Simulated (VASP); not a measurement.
# Al5N (P1) in VASP: notebook

Al5N is run at these levels: PBE; tasks: single point.

All numbers are computed with VASP 6.6.1; they aren't measurements. Logs are shortened: lines on timing, memory, paths and dates and some standing lists are left out, and cuts for length are marked.

### Step 1. The cell of the first run

The typed cell holds 12 atoms: a = 4.727 Å, b = 4.959 Å, c = 8.459 Å, α = 87.31°, β = 89.26°, γ = 89.75°.

### Step 2. Single point, PBE, collinear spin, ferromagnetic start

INCAR reads:

```
PREC = Accurate
ENCUT = 520
EDIFF = 1E-6
ISMEAR = 0
SIGMA = 0.1
LREAL = False
LASPH = True
NELM = 150
ALGO = Normal
ISIF = 2
LWAVE = False
LCHARG = False
ISPIN = 2
MAGMOM = 0 0 0 0 0 0 0 0 0 0 1 1
LORBIT = 11
GGA = PE
NBANDS = 36
```

KPOINTS reads:

```
regular mesh
0
Gamma
  4 4 2
```

POSCAR reads:

```
Al5N
1.0
    4.7270925833      0.0000000000      0.0000000000
    0.0216860485      4.9584615796      0.0000000000
    0.1086588621      0.3959822759      8.4494289620
Al N
10 2
Direct
    0.0463541625      0.8253754959      0.1794841396
    0.9746676851      0.3549577778      0.7037594865
    0.9711442439      0.3255914979      0.0340334600
    0.9714582052      0.8353088882      0.5242120800
    0.9755429919      0.3363609031      0.3731121291
    0.9091209708      0.8507199908      0.8661902732
    0.4857745149      0.4578504763      0.2145805976
    0.4502727273      0.0606005456      0.6770357861
    0.4800868190      0.9671322412      0.3636198022
    0.4581755136      0.4713342937      0.8821979396
    0.7632263288      0.6825288684      0.3326053350
    0.5141758370      0.8322390211      0.8491689713
```

Potentials or basis: VASP PAW PBE potentials, release 64 (Al, N).

Launch:

```bash
$ cat potpaw_PBE.64/Al/POTCAR potpaw_PBE.64/N/POTCAR > POTCAR
$ mpirun -np 1 vasp_std > vasp.out
```

OUTCAR:

```text
PREC = Accurate
   ENCUT = 520
   EDIFF = 1E-6
   ISMEAR = 0
   LREAL = False
   LASPH = True
   NELM = 150
   ISIF = 2
   ISPIN = 2
   LORBIT = 11
   GGA = PE

 ion  position               nearest neighbor table
   1  0.046  0.825  0.179-  11 1.96   9 2.71   6 2.73   3 2.74   7 2.77   3 2.84   5 2.88   4 2.94
                             5 3.10   9 3.17   7 3.23
   2  0.975  0.355  0.704-   8 2.69   4 2.76   3 2.79   5 2.80   6 2.81  10 2.83   6 2.89   8 2.90
                            10 2.92   4 3.05
   3  0.971  0.326  0.034-  10 2.71   1 2.74   2 2.79   6 2.82   7 2.83  10 2.83   1 2.84   5 2.87
                             6 2.92   7 2.98
   4  0.971  0.835  0.524-  11 2.08   5 2.74   2 2.76   9 2.77   9 2.81   5 2.84   8 2.88   6 2.91
                             1 2.94   8 3.00   2 3.05
   5  0.976  0.336  0.373-  11 2.00   4 2.74   7 2.74   7 2.80   2 2.80   4 2.84   3 2.87   1 2.88
                             9 2.98   9 3.00   1 3.10
   6  0.909  0.851  0.866-  12 1.88   1 2.73   2 2.81   3 2.82  10 2.85   8 2.87   2 2.89   4 2.91
                             3 2.92   8 3.15  10 3.20
   7  0.486  0.458  0.215-  11 2.03   9 2.69   5 2.74   1 2.77   5 2.80  10 2.81   3 2.83   9 2.87
                             3 2.98   1 3.23
   8  0.450  0.061  0.677-  12 1.83   2 2.69   9 2.71  10 2.74   6 2.87   4 2.88   2 2.90   4 3.00
                             6 3.15  10 3.33
   9  0.480  0.967  0.364-  11 1.96   7 2.69   1 2.71   8 2.71   4 2.77   4 2.81   7 2.87   5 2.98
                             5 3.00   1 3.17
  10  0.458  0.471  0.882-  12 1.82   3 2.71   8 2.74   7 2.81   2 2.83   3 2.83   6 2.85   2 2.92
                             6 3.20   8 3.33
  11  0.763  0.683  0.333-   1 1.96   9 1.96   5 2.00   7 2.03   4 2.08
  12  0.514  0.832  0.849-  10 1.82   8 1.83   6 1.88

  LATTYP: Found a triclinic cell.
 ALAT       =     8.4594005990
 B/A-ratio  =     0.5861537048
 C/A-ratio  =     0.5587975800
 COS(alpha) =     0.0043735019
 COS(beta)  =     0.0128447472
 COS(gamma) =     0.0468654610

  Lattice vectors:

 A1 = (  -0.1086588621,  -0.3959822759,  -8.4494289620)
 A2 = (  -0.0216860485,  -4.9584615796,   0.0000000000)
 A3 = (  -4.7270925833,   0.0000000000,   0.0000000000)

Analysis of symmetry for initial positions (statically):
=====================================================================
 Subroutine PRICEL returns:
 Original cell was already a primitive cell.

 Routine SETGRP: Setting up the symmetry group for a
 triclinic supercell.

 Subroutine GETGRP returns: Found  1 space group operations
 (whereof  1 operations were pure point group operations)
 out of a pool of  2 trial point group operations.

The static configuration has the point symmetry C_1 .

Analysis of symmetry for dynamics (positions and initial velocities):
=====================================================================
 Subroutine PRICEL returns:
 Original cell was already a primitive cell.

 Routine SETGRP: Setting up the symmetry group for a
 triclinic supercell.

 Subroutine GETGRP returns: Found  1 space group operations
 (whereof  1 operations were pure point group operations)
 out of a pool of  2 trial point group operations.

The dynamic configuration has the point symmetry C_1 .

Analysis of structural, dynamic, and magnetic symmetry:
=====================================================================
 Subroutine PRICEL returns:
 Original cell was already a primitive cell.

 Routine SETGRP: Setting up the symmetry group for a
 triclinic supercell.

 Subroutine GETGRP returns: Found  1 space group operations
 (whereof  1 operations were pure point group operations)
 out of a pool of  2 trial point group operations.

The overall configuration has the point symmetry C_1 .

 Subroutine INISYM returns: Found  1 space group operations
 (whereof  1 operations are pure point group operations),
 and found     1 'primitive' translations

----------------------------------------------------------------------------------------

                                     Primitive cell

[... 101 lines left out ...]
   LSORBIT =      F    spin-orbit coupling
   LASPH  =      T    aspherical Exc in radial PAW
   ENCUT  =  520.0 eV  38.22 Ry    6.18 a.u.   8.79  9.22 15.73*2*pi/ulx,y,z
   NELM   =    150;   NELMIN=  2; NELMDL= -5     # of ELM steps
   EDIFF  = 0.1E-05   stopping-criterion for ELM
   LREAL  =      F    real-space projection
   EDIFFG = 0.1E-04   stopping-criterion for IOM
   NSW    =      0    number of steps for IOM
   IBRION =     -1    ionic relax: 0-MD 1-quasi-New 2-CG
   NFREE  =      0    steps in history (QN), initial steepest desc. (CG)
   ISIF   =      2    stress and relaxation
   ISYM   =      2    0-nonsym 1-usesym 2-fastsym
   POTIM  = 0.5000    time-step for ionic-motion
   TEBEG  =    0.0;   TEEND  =   0.0 temperature during run
   PSTRESS=    0.0 pullay stress
   NELECT =      40.0000    total number of electrons
   NUPDOWN=      -1.0000    fix difference up-down
   EMIN   =  10.00;   EMAX   =-10.00  energy-range for DOS
   EFERMI =   0.00;   METHOD = LEGACY
   ISMEAR =     0;   SIGMA  =   0.10  broadening in eV -4-tet -1-fermi 0-gaus
   EFERMI_NEDOS =   21; number of points for ismear=-14 and -15
   IALGO  =     38    algorithm
   IMIX   =      4    mixing-type and parameters
     AMIX     =   0.40;   BMIX     =  1.00
     AMIX_MAG =   1.60;   BMIX_MAG =  1.00
  volume/ion in A,a.u.               =      16.50       111.37
  Fermi-wavevector in a.u.,A,eV,Ry     =   0.960518  1.815115 12.552656  0.922594
  Thomas-Fermi vector in A             =   2.089809
   LORBIT       =     11    0 simple, 1 ext, 2 COOP (PROOUT), +10 PAW based schemes
   GGA     = PE    functional components
   LHFCALC =     F    Hartree Fock is set to
   AEXX    =    0.0000 exact exchange contribution
   IVDW    =     0    specifies the selected vdW correction
   LEPSILON=     F    determine dielectric tensor
   LRPA    =     F    only Hartree local field effects (RPA)
 spin polarized calculation
 Gauss-broadening in eV      SIGMA  =   0.10
  energy-cutoff  :      520.00
  volume of cell :      198.05
 maximum number of plane-waves:      5358
   NGX = 17   NGY = 19   NGZ = 31

 number of electron      39.9999999 magnetization      -0.0025514

 number of electron      39.9999999 magnetization       0.0001326

 Free energy of the ion-electron system (eV)
  ---------------------------------------------------
  ext. energy  EPLUGINS =         0.00000000
  ---------------------------------------------------
  free energy    TOTEN  =       -54.99651619 eV

  energy without entropy =      -54.98265103  energy(sigma->0) =      -54.98958361

 E-fermi :   6.6175     XC(G=0):  -9.7793

 val. band max:        6.5994565794   @ k =   0.2500   0.0000   0.5000
 cond. band min:       6.6569094599   @ k =   0.5000   0.2500  -0.0000
 fundamental gap:      0.0574528805
 Fermi energy:         6.6174585952

 spin component 1

 k-point     1 :       0.0000    0.0000    0.0000
  band No.  band energies     occupation
      1      -9.4639      1.00000
      2      -8.1221      1.00000
      3      -2.2233      1.00000
      4      -1.8168      1.00000
      5      -0.3884      1.00000
      6      -0.0073      1.00000
[... 689 lines left out ...]
     31      11.6110      0.00000
     32      11.7265      0.00000
 Fermi energy:         6.6174585952

 spin component 2

 k-point     1 :       0.0000    0.0000    0.0000
  band No.  band energies     occupation
      1      -9.4640      1.00000
      2      -8.1221      1.00000
      3      -2.2233      1.00000
      4      -1.8168      1.00000
      5      -0.3884      1.00000
      6      -0.0074      1.00000
[... 689 lines left out ...]
     31      11.6110      0.00000
     32      11.7265      0.00000
 [bands above 32 left out]

------------------------ aborting loop because EDIFF is reached ----------------------------------------

  FORCE on cell =-STRESS in cart. coord.  units (eV):
  Direction    XX          YY          ZZ          XY          YZ          ZX
  --------------------------------------------------------------------------------------
  -------------------------------------------------------------------------------------
  Total       -0.0919681     -0.1196765     -0.0594971      0.0378882      0.0019007     -0.0053835
  in kB       -0.7440107     -0.9681686     -0.4813242      0.3065114      0.0153768     -0.0435517
  external PRESSURE =      -0.7311678 kB  Pullay stress =       0.0000000 kB

 VOLUME and BASIS-vectors are now :
 -----------------------------------------------------------------------------
  energy-cutoff  :      520.00
  volume of cell :      198.05
      direct lattice vectors                 reciprocal lattice vectors
     4.727092583  0.000000000  0.000000000     0.211546523 -0.000925208 -0.002677109
     0.021686048  4.958461580  0.000000000     0.000000000  0.201675456 -0.009451515
     0.108658862  0.395982276  8.449428962     0.000000000  0.000000000  0.118351193

 POSITION                                       TOTAL-FORCE (eV/Angst)
 -----------------------------------------------------------------------------------
      0.25652      4.16367      1.51654        -0.006350      0.008149      0.008133
      4.69151      2.03872      5.94637         0.006241     -0.005641     -0.002351
      4.60145      1.62791      0.28756         0.000645     -0.004604     -0.008833
      4.66725      4.34943      4.42929         0.008792      0.012575      0.000917
      4.65932      1.81558      3.15258        -0.016152      0.021599      0.002867
      4.41007      4.56126      7.31881         0.003725      0.006009      0.009204
      2.32955      2.35520      1.81308         0.002443     -0.004606      0.002718
      2.20336      0.56858      5.72057        -0.005529      0.001051      0.002311
      2.32990      4.93948      3.07238         0.008892     -0.015429     -0.002917
      2.27192      2.68643      7.45407        -0.002607     -0.003548     -0.003180
      3.65878      3.51600      2.81033         0.002315     -0.014902     -0.009794
      2.54087      4.46288      7.17499        -0.002415     -0.000653      0.000927
 -----------------------------------------------------------------------------------
    total drift:                               -0.000426      0.000142      0.000124

  FREE ENERGIE OF THE ION-ELECTRON SYSTEM (eV)
  ---------------------------------------------------
  free  energy   TOTEN  =       -54.9965161880 eV

  energy  without entropy=      -54.9826510288  energy(sigma->0) =      -54.98958361

 total charge

# of ion       s       p       d       tot
------------------------------------------
    1        0.418   0.359   0.000   0.777
    2        0.432   0.360   0.000   0.792
    3        0.432   0.358   0.000   0.790
    4        0.421   0.329   0.000   0.750
    5        0.430   0.333   0.000   0.762
    6        0.413   0.347   0.000   0.760
    7        0.411   0.350   0.000   0.761
    8        0.420   0.374   0.000   0.794
    9        0.409   0.366   0.000   0.775
   10        0.422   0.374   0.000   0.797
   11        1.256   2.519   0.000   3.775
   12        1.259   2.517   0.000   3.776
--------------------------------------------------
tot          6.723   8.588   0.000  15.310

 magnetization (x)

# of ion       s       p       d       tot
------------------------------------------
    1        0.000   0.000   0.000   0.000
    2        0.000   0.000   0.000   0.000
    3        0.000   0.000   0.000   0.000
    4        0.000   0.000   0.000   0.000
    5        0.000   0.000   0.000   0.000
    6       -0.000  -0.000   0.000  -0.000
    7       -0.000   0.000   0.000   0.000
    8        0.000   0.000   0.000   0.000
    9        0.000   0.000   0.000   0.000
   10       -0.000  -0.000   0.000  -0.000
   11       -0.000  -0.000   0.000  -0.000
   12       -0.000  -0.000   0.000  -0.000
--------------------------------------------------
tot         -0.000  -0.000   0.000  -0.000
```

It took 4.4 min on 1 thread of Intel Xeon Platinum 8375C at 2.90GHz (Ice Lake), shared host; peak memory 0.45 GiB.

Results:

| Item | Value |
| --- | --- |
| Free energy | -54.9965 eV |
| Pressure | -0.1 GPa |
| Largest force | 0.027 eV/Å |
| Band gap on the k mesh | zero (filled and empty bands overlap) |
| Net moment | 0.00 μB per cell |
| Valence electrons inside the program's atomic spheres | Al 0.78, 0.79, 0.75, 0.76, 0.80 (each value once); N 3.77, 3.78 |

Forces in eV/Å, atoms in the order of the input:
```
Al  -0.006  0.008  0.008
Al   0.006 -0.006 -0.002
Al   0.001 -0.005 -0.009
Al   0.009  0.013  0.001
Al  -0.016  0.022  0.003
Al   0.004  0.006  0.009
Al   0.002 -0.005  0.003
Al  -0.006  0.001  0.002
Al   0.009 -0.015 -0.003
Al  -0.003 -0.004 -0.003
N    0.002 -0.015 -0.010
N   -0.002 -0.001  0.001
```

Levels at points of the mesh, in eV from the Fermi level:
Spin up:
```csv
k point,band 16,band 17,band 18,band 19,band 20,band 21,band 22,band 23,band 24,band 25
"(0.00, 0.00, 0.00)",-1.65,-1.50,-1.20,-1.04,-0.68,-0.27,0.23,0.28,0.80,1.36
"(0.50, 0.00, 0.00)",-1.83,-1.66,-1.29,-1.15,-0.98,-0.62,0.56,0.62,1.68,2.21
"(0.00, 0.50, 0.00)",-1.80,-1.46,-1.09,-0.72,-0.44,-0.24,0.27,0.59,0.83,2.03
"(0.50, 0.50, 0.00)",-2.00,-1.37,-1.01,-0.58,0.41,0.69,1.11,1.41,1.77,2.65
"(0.00, 0.00, 0.50)",-1.61,-1.33,-1.14,-0.78,-0.46,0.15,0.22,0.45,1.10,1.43
"(0.50, 0.00, 0.50)",-2.06,-1.70,-1.37,-1.00,-0.51,0.46,0.51,1.24,1.53,1.92
"(0.00, 0.50, 0.50)",-2.00,-1.79,-1.31,-0.81,-0.65,0.61,1.01,1.30,1.71,2.16
"(0.50, 0.50, 0.50)",-2.56,-1.49,-1.19,-1.15,-0.47,0.85,1.03,2.32,2.75,3.64
```
Spin down:
| k point | band 18 | band 19 | band 20 | band 21 | band 22 | band 23 |
| --- | --- | --- | --- | --- | --- | --- |
| (0.00, 0.00, 0.00) | -1.20 | -1.04 | -0.68 | -0.27 | 0.23 | 0.28 |
| (0.50, 0.00, 0.00) | -1.29 | -1.15 | -0.98 | -0.62 | 0.56 | 0.62 |
| (0.00, 0.50, 0.00) | -1.09 | -0.72 | -0.44 | -0.24 | 0.27 | 0.59 |
| (0.50, 0.50, 0.00) | -1.01 | -0.58 | 0.41 | 0.69 | 1.11 | 1.41 |
| (0.00, 0.00, 0.50) | -1.14 | -0.78 | -0.46 | 0.15 | 0.22 | 0.45 |
| (0.50, 0.00, 0.50) | -1.37 | -1.00 | -0.51 | 0.46 | 0.51 | 1.24 |
| (0.00, 0.50, 0.50) | -1.31 | -0.81 | -0.65 | 0.61 | 1.01 | 1.30 |
| (0.50, 0.50, 0.50) | -1.19 | -1.15 | -0.47 | 0.85 | 1.03 | 2.32 |

Caveat: the k points lie up to 0.37 Å⁻¹ apart, too coarse for converged energies and pressures of a metal.

### Step 3. Single point, PBE, collinear spin, ferromagnetic start

This run uses another cell than the first one, of 16.45 Å³/atom.

INCAR reads:

```
PREC     = Accurate       # precision mode
ENCUT    = 520            # plane-wave cutoff, eV
EDIFF    = 1E-6           # SCF threshold, eV
ISMEAR   = 0              # smearing method
SIGMA    = 0.1            # smearing width, eV
LREAL    = False          # projectors in reciprocal space
LASPH    = True           # aspherical terms in the spheres
NELM     = 150            # most SCF steps
ALGO     = Normal         # electronic algorithm
ISIF     = 2              # what is computed and relaxed
LWAVE    = False          # write WAVECAR
LCHARG   = False          # write CHGCAR
ISPIN    = 2              # spin polarisation
MAGMOM   = 0 0 0 0 0 0 0 0 0 0 1 1 # initial moments
LORBIT   = 11             # projections on sites
GGA      = PE             # functional
NBANDS   = 36             # bands
```

KPOINTS reads:

```
Automatic mesh
0
Gamma
  4 4 2
```

POSCAR reads:

```
Al5N
1.0
    4.6903891934      0.0000000000      0.0000000000
    0.0092279348      4.9942527996      0.0000000000
    0.1750434797      0.3559426579      8.4273722191
Al N
10 2
Direct
    0.0487426131      0.8277489703      0.1777703718
    0.9762164370      0.3529157627      0.7034827080
    0.9679996510      0.3241371986      0.0335634358
    0.9714930505      0.8345151703      0.5243344957
    0.9729504760      0.3413565930      0.3740153735
    0.9122779512      0.8482385983      0.8672580321
    0.4838662309      0.4635874913      0.2163998751
    0.4498473039      0.0532318269      0.6779747099
    0.4788094152      0.9715056600      0.3632266939
    0.4599481195      0.4677679240      0.8813138039
    0.7623024956      0.6887494904      0.3318516586
    0.5155462560      0.8262453142      0.8488088419
```

Potentials or basis: VASP PAW PBE potentials, release 64 (Al, N).

Launch:

```bash
$ cat potpaw_PBE.64/Al/POTCAR potpaw_PBE.64/N/POTCAR > POTCAR
$ mpirun -np 1 vasp_std > vasp.out
```

Run time: 2.3 min. Hardware: 1 thread of Intel Xeon 6975P-C (Granite Rapids), shared host; peak memory 0.45 GiB.

Results (log left out):

```
Free energy                                           : -54.9829 eV
Pressure                                              : 0.2 GPa
Largest force                                         : 0.133 eV/Å
Band gap on the k mesh                                : zero (filled and empty bands overlap)
Net moment                                            : 0.00 μB per cell
Valence electrons inside the program's atomic spheres : Al 0.78, 0.79, 0.75, 0.76, 0.80 (each value once); N 3.78
```

Forces in eV/Å, atoms in the order of the input:
```
Al  -0.018 -0.007  0.018
Al  -0.006 -0.028 -0.013
Al   0.019  0.017  0.036
Al  -0.025  0.070 -0.019
Al  -0.049 -0.058 -0.021
Al   0.044  0.012 -0.048
Al   0.035 -0.065 -0.060
Al   0.006  0.086  0.014
Al   0.059  0.076 -0.023
Al  -0.022 -0.026  0.018
N    0.048 -0.104  0.068
N   -0.092  0.028  0.031
```

Stress tensor (GPa, compression positive):
```
 0.70  0.00 -0.14
 0.00 -0.42  0.24
-0.14  0.24  0.33
```

Levels at points of the mesh, in eV from the Fermi level:
Spin up:
```tsv
k point	band 17	band 18	band 19	band 20	band 21	band 22	band 23	band 24
(0.00, 0.00, 0.00)	-1.48	-1.21	-1.00	-0.64	-0.24	0.26	0.33	0.83
(0.50, 0.00, 0.00)	-1.68	-1.33	-1.21	-0.95	-0.66	0.55	0.67	1.76
(0.00, 0.50, 0.00)	-1.44	-1.04	-0.68	-0.39	-0.21	0.33	0.59	0.89
(0.50, 0.50, 0.00)	-1.39	-0.99	-0.54	0.46	0.67	1.14	1.46	1.80
(0.00, 0.00, 0.50)	-1.27	-1.12	-0.76	-0.43	0.17	0.24	0.47	1.15
(0.50, 0.00, 0.50)	-1.70	-1.38	-0.98	-0.49	0.44	0.47	1.19	1.52
(0.00, 0.50, 0.50)	-1.79	-1.28	-0.77	-0.63	0.63	1.06	1.34	1.76
(0.50, 0.50, 0.50)	-1.48	-1.19	-1.14	-0.47	0.79	1.04	2.33	2.78
```
Spin down:
| k point | band 16 | band 17 | band 18 | band 19 | band 20 | band 21 | band 22 | band 23 | band 24 | band 25 |
| --- | --- | --- | --- | --- | --- | --- | --- | --- | --- | --- |
| (0.00, 0.00, 0.00) | -1.63 | -1.48 | -1.21 | -1.00 | -0.64 | -0.24 | 0.26 | 0.33 | 0.83 | 1.39 |
| (0.50, 0.00, 0.00) | -1.83 | -1.68 | -1.33 | -1.21 | -0.95 | -0.66 | 0.55 | 0.67 | 1.76 | 2.19 |
| (0.00, 0.50, 0.00) | -1.71 | -1.44 | -1.04 | -0.68 | -0.39 | -0.21 | 0.33 | 0.59 | 0.89 | 2.01 |
| (0.50, 0.50, 0.00) | -2.01 | -1.39 | -0.99 | -0.54 | 0.46 | 0.67 | 1.14 | 1.46 | 1.80 | 2.62 |
| (0.00, 0.00, 0.50) | -1.69 | -1.27 | -1.12 | -0.76 | -0.43 | 0.17 | 0.24 | 0.47 | 1.15 | 1.48 |
| (0.50, 0.00, 0.50) | -2.14 | -1.70 | -1.38 | -0.98 | -0.49 | 0.44 | 0.47 | 1.19 | 1.52 | 1.89 |
| (0.00, 0.50, 0.50) | -1.89 | -1.79 | -1.28 | -0.77 | -0.63 | 0.63 | 1.06 | 1.34 | 1.76 | 2.19 |
| (0.50, 0.50, 0.50) | -2.52 | -1.48 | -1.19 | -1.14 | -0.47 | 0.79 | 1.04 | 2.33 | 2.78 | 3.59 |

Caveat: the k points lie up to 0.37 Å⁻¹ apart, too coarse for converged energies and pressures of a metal.

The gap in the log of VASP goes by the Fermi energy; the results here count the filled bands.